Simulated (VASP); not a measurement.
# KBr (F-43m) in VASP: G0W0 quasiparticle levels with PBE

Aim: the G0W0 quasiparticle levels of KBr with PBE.

Program: VASP 6.6.1. These are calculated values, not measurements. Logs are shortened: lines on timing, memory, paths and dates and some standing lists are left out, and cuts for length are marked.

## 1. The cell of the first run

Symmetry: F-43m, No. 216, cubic system. The conventional cell has a = 7.377 Å, b = 7.377 Å, c = 7.377 Å, α = 90.00°, β = 90.00°, γ = 90.00°. K (site symmetry -43m) has 4 Br at 3.19 Å within 4.2 Å. Within 4.2 Å of Br (site symmetry -43m) lie 4 K at 3.19 Å.

## 2. G0W0 quasiparticle levels, PBE

The input, POSCAR:

```
KBr
1.0
    0.0000000000      3.6882992942      3.6882992942
    3.6882992942      0.0000000000      3.6882992942
    3.6882992942      3.6882992942      0.0000000000
K Br
1 1
Direct
    0.0000000000      0.0000000000      0.0000000000
    0.2500000000      0.2500000000      0.2500000000
```

The input, INCAR.step1:

```
ALGO = Normal ; EDIFF = 1E-8
ENCUT = 500 ; GGA = PE
ISMEAR = 0 ; LASPH = True
LCHARG = False ; LREAL = False
LWAVE = True ; NELM = 100
PREC = Accurate ; SIGMA = 0.01
```

The input, INCAR.step2:

```
ALGO = Exact ; EDIFF = 1E-8
ENCUT = 500 ; GGA = PE
ISMEAR = 0 ; ISTART = 1
LASPH = True ; LCHARG = False
LOPTICS = True ; LREAL = False
LWAVE = True ; NBANDS = 426
NELM = 1 ; PREC = Accurate
SIGMA = 0.01
```

The input, INCAR.step3:

```
ALGO = EVGW0 ; EDIFF = 1E-8
ENCUT = 500 ; ENCUTGW = 150.0
GGA = PE ; ISMEAR = 0
ISTART = 1 ; LASPH = True
LCHARG = False ; LREAL = False
LWAVE = False ; NBANDS = 426
NBANDSGW = 16 ; NELMGW = 1
NOMEGA = 96 ; OMEGAMAX = 20
PREC = Accurate ; PRECFOCK = Fast
SIGMA = 0.01
```

The input, KPOINTS:

```
k-points
0
Gamma
  4 4 4
```

Potentials or basis: VASP PAW PBE potentials, release 64 (K_sv_GW, Br_GW).

The run is started by

```console
cat potpaw_PBE.64/K_sv_GW/POTCAR potpaw_PBE.64/Br_GW/POTCAR > POTCAR
cp INCAR.step1 INCAR
mpirun -np 1 vasp_std > vasp.out
cp INCAR.step2 INCAR
mpirun -np 1 vasp_std > vasp.out
cp INCAR.step3 INCAR
mpirun -np 1 vasp_std > vasp.out
```

OUTCAR:

```text
EDIFF = 1E-8
   ENCUT = 500
   ENCUTGW = 150.0
   GGA = PE
   ISMEAR = 0
   ISTART = 1
   LASPH = True
   LREAL = False
   NELMGW = 1
   PREC = Accurate
   PRECFOCK = Fast

 ion  position               nearest neighbor table
   1  0.000  0.000  0.000-
   2  0.250  0.250  0.250-

  LATTYP: Found a face centered cubic cell.
 ALAT       =     7.3765985884

  Lattice vectors:

 A1 = (   0.0000000000,   3.6882992942,   3.6882992942)
 A2 = (   3.6882992942,   0.0000000000,   3.6882992942)
 A3 = (   3.6882992942,   3.6882992942,   0.0000000000)

Analysis of symmetry for initial positions (statically):
=====================================================================
 Subroutine PRICEL returns:
 Original cell was already a primitive cell.

 Routine SETGRP: Setting up the symmetry group for a
 face centered cubic supercell.

 Subroutine GETGRP returns: Found 24 space group operations
 (whereof 24 operations were pure point group operations)
 out of a pool of 48 trial point group operations.

The static configuration has the point symmetry T_d .

Analysis of symmetry for dynamics (positions and initial velocities):
=====================================================================
 Subroutine PRICEL returns:
 Original cell was already a primitive cell.

 Routine SETGRP: Setting up the symmetry group for a
 face centered cubic supercell.

 Subroutine GETGRP returns: Found 24 space group operations
 (whereof 24 operations were pure point group operations)
 out of a pool of 48 trial point group operations.

The dynamic configuration has the point symmetry T_d .

 Subroutine INISYM returns: Found 24 space group operations
 (whereof 24 operations are pure point group operations),
 and found     1 'primitive' translations

----------------------------------------------------------------------------------------

                                     Primitive cell

  volume of cell :     100.3479

  direct lattice vectors                    reciprocal lattice vectors
     0.000000000  3.688299294  3.688299294    -0.135563836  0.135563836  0.135563836
[... 48 lines left out ...]
 -0.250000  0.250000  0.000000     12.000000
  0.500000  0.500000  0.000000      3.000000
 -0.250000  0.500000  0.250000      6.000000
   k-points           NKPTS =      8   k-points in BZ     NKDIM =     64   number of bands    NBANDS=    426
   number of dos      NEDOS =    301   number of ions     NIONS =      2
   total plane-waves  NPLWV =  64000
   dimension x,y,z NGX =    40 NGY =   40 NGZ =   40
   dimension x,y,z NGXF=    80 NGYF=   80 NGZF=   80
   ions per type =               1   1
   NGX,Y,Z   is equivalent  to a cutoff of  12.75, 12.75, 12.75 a.u.
   NGXF,Y,Z  is equivalent  to a cutoff of  25.50, 25.50, 25.50 a.u.
 SYSTEM =  unknown system
   PREC   = accura    normal or accurate (medium, high low for compatibility)
   ISTART =      1    job   : 0-new  1-cont  2-samecut
   ICHARG =      0    charge: 1-file 2-atom 10-const
   ISPIN  =      1    spin polarized calculation?
   LNONCOLLINEAR =      F non collinear calculations
   LSORBIT =      F    spin-orbit coupling
   LASPH  =      T    aspherical Exc in radial PAW
   ENCUT  =  500.0 eV  36.75 Ry    6.06 a.u.   9.51  9.51  9.51*2*pi/ulx,y,z
   NELM   =     60;   NELMIN=  2; NELMDL=  0     # of ELM steps
   EDIFF  = 0.1E-07   stopping-criterion for ELM
   LREAL  =      F    real-space projection
   EDIFFG = 0.1E-06   stopping-criterion for IOM
   NSW    =      0    number of steps for IOM
   IBRION =     -1    ionic relax: 0-MD 1-quasi-New 2-CG
   NFREE  =      0    steps in history (QN), initial steepest desc. (CG)
   ISIF   =      0    stress and relaxation
   ISYM   =      3    0-nonsym 1-usesym 2-fastsym
   POTIM  = 0.5000    time-step for ionic-motion
   TEBEG  =    0.0;   TEEND  =   0.0 temperature during run
   PSTRESS=    0.0 pullay stress
   NELECT =      16.0000    total number of electrons
   NUPDOWN=      -1.0000    fix difference up-down
   EMIN   =  10.00;   EMAX   =-10.00  energy-range for DOS
   EFERMI =   0.00;   METHOD = LEGACY
   ISMEAR =     0;   SIGMA  =   0.01  broadening in eV -4-tet -1-fermi 0-gaus
   EFERMI_NEDOS =   21; number of points for ismear=-14 and -15
   IALGO  =     38    algorithm
   IMIX   =      4    mixing-type and parameters
     AMIX     =   0.40;   BMIX     =  1.00
     AMIX_MAG =   1.60;   BMIX_MAG =  1.00
  volume/ion in A,a.u.               =      50.17       338.59
  Fermi-wavevector in a.u.,A,eV,Ry     =   0.887725  1.677558 10.722159  0.788056
  Thomas-Fermi vector in A             =   2.009061
   LORBIT       =      0    0 simple, 1 ext, 2 COOP (PROOUT), +10 PAW based schemes
   GGA     = PE    functional components
   LHFCALC =     T    Hartree Fock is set to
   PRECFOCK=fast      Normal, Fast or Accurate (Low or Medium for compatibility)
   ENCUT4O =  -1.0   cutoff for four orbital integrals eV
   NKREDX  =     1    reduce k-point grid by
   NKREDY  =     1    reduce k-point grid by
   NKREDZ  =     1    reduce k-point grid by
   AEXX    =    1.0000 exact exchange contribution
   HFSCREEN=    0.0000 screening length (either q_TF or 0.3 A-1)
   HFSCREENC=   0.0000 screening length for correlation (either q_TF or 0.3 A-1)
   ENCUTFOCK=  -1.0 apply spherical cutoff to Coloumb kernel
   IVDW    =     0    specifies the selected vdW correction
   LEPSILON=     F    determine dielectric tensor
   LRPA    =     F    only Hartree local field effects (RPA)
   LRPAFORCE           =     F    calculate RPA forces
   ENCUTGW             = 150.0    cutoff for response function in eV
   ENCUTGWSOFT         = 120.0    soft cutoff for Coulomb kernel in GW response function in eV
   ENCUTLF             =  -1.0    cutoff for local field effects
   NELMGW              =     1    number of iterations in solving QP/BSE equation
   NELMHF              =     1    number of iterations in the inner HF iteration
   NKREDLFX            =     1    NKREDLFY  =   1   NKREDLFZ  =   1
 non-spin polarized calculation
 Gauss-broadening in eV      SIGMA  =   0.01
  energy-cutoff  :      500.00
  volume of cell :      100.35
 maximum number of plane-waves:      2637
 NGX is ok and might be reduce to    40
   NGX = 19   NGY = 19   NGZ = 19
 maximum number of plane-waves:       444
 NGX is ok and might be reduce to    24

 QP shifts <psi_nk| G(iteration)W_0 |psi_nk>: iteration 1
 for sc-GW calculations column KS-energies equals QP-energies in previous step
 and V_xc(KS)=  KS-energies - (<T + V_ion + V_H > + <T+V_H+V_ion>^1  + <V_x>^1)

 k-point   1 :       0.0000    0.0000    0.0000
  band No.  KS-energies  QP-energies   sigma(KS)   V_xc(KS)     V^pw_x(r,r')   Z            occupation Imag(sigma)

      1     -30.0952     -32.0873     -21.7990     -18.5278     -30.7467       0.6090       2.0000       0.4026
      2     -14.1901     -16.4589     -16.4702     -14.0284     -22.1983       0.9292       2.0000       1.3101
      3     -13.5925     -16.9840     -21.9773     -17.7697     -24.6174       0.8060       2.0000       0.0601
      4     -13.5925     -16.9840     -21.9773     -17.7697     -24.6174       0.8060       2.0000       0.0601
      5     -13.5925     -16.9840     -21.9773     -17.7697     -24.6174       0.8060       2.0000       0.0601
      6      -2.3309      -4.6083     -15.0136     -12.1579     -16.1517       0.7975       2.0000       0.0349
[... 135 lines left out ...]
      2     -14.4276     -17.0240     -17.6169     -14.6508     -22.6564       0.8754       2.0000       1.0281
      3     -13.6142     -16.9924     -21.9235     -17.7093     -24.5692       0.8016       2.0000       0.0644
      4     -13.6081     -16.9928     -21.9410     -17.7273     -24.5871       0.8033       2.0000       0.0646
      5     -13.3028     -16.1481     -20.9440     -17.2418     -24.2199       0.7685       2.0000       0.2923
      6      -2.5765      -4.8941     -14.6236     -11.7047     -15.7827       0.7940       2.0000       0.0372
[... 8 lines left out ...]
     15       7.9556      10.4851      -7.9271     -10.9602      -4.7709       0.8340       0.0000      -0.0714
     16       8.7254      10.9884      -8.3198     -11.0914      -5.1364       0.8165       0.0000      -0.0752
```

OUTCAR.step1:

```text
EDIFF = 1E-8
   ENCUT = 500
   GGA = PE
   ISMEAR = 0
   LASPH = True
[... 322 lines left out ...]
 -----------------------------------------------------------------------------------
      0.00000      0.00000      0.00000         0.000000      0.000000      0.000000
      1.84415      1.84415      1.84415        -0.000000     -0.000000     -0.000000
 -----------------------------------------------------------------------------------
    total drift:                               -0.000000     -0.000000     -0.000000

  FREE ENERGIE OF THE ION-ELECTRON SYSTEM (eV)
  ---------------------------------------------------
  free  energy   TOTEN  =        -8.5033558655 eV

  energy  without entropy=       -8.5033558655  energy(sigma->0) =       -8.50335587
```

Wall time 11 min (1 thread of Intel Xeon 6975P-C (Granite Rapids), shared host); peak memory 1.9 GiB.

What came out:

| Item | Value |
| --- | --- |
| Quasiparticle gap | 7.19 eV |
| Least direct quasiparticle gap | 7.20 eV |
| Band gap of the starting levels on the mesh | 4.28 eV |
| Least direct gap of the starting levels on the mesh | 4.30 eV |

Caveat: the k points lie up to 0.37 Å⁻¹ apart; bands, screening cutoff and mesh are small and nothing is extrapolated, so the quasiparticle values aren't converged; the structure was generated, so it needn't be the stable form of KBr.
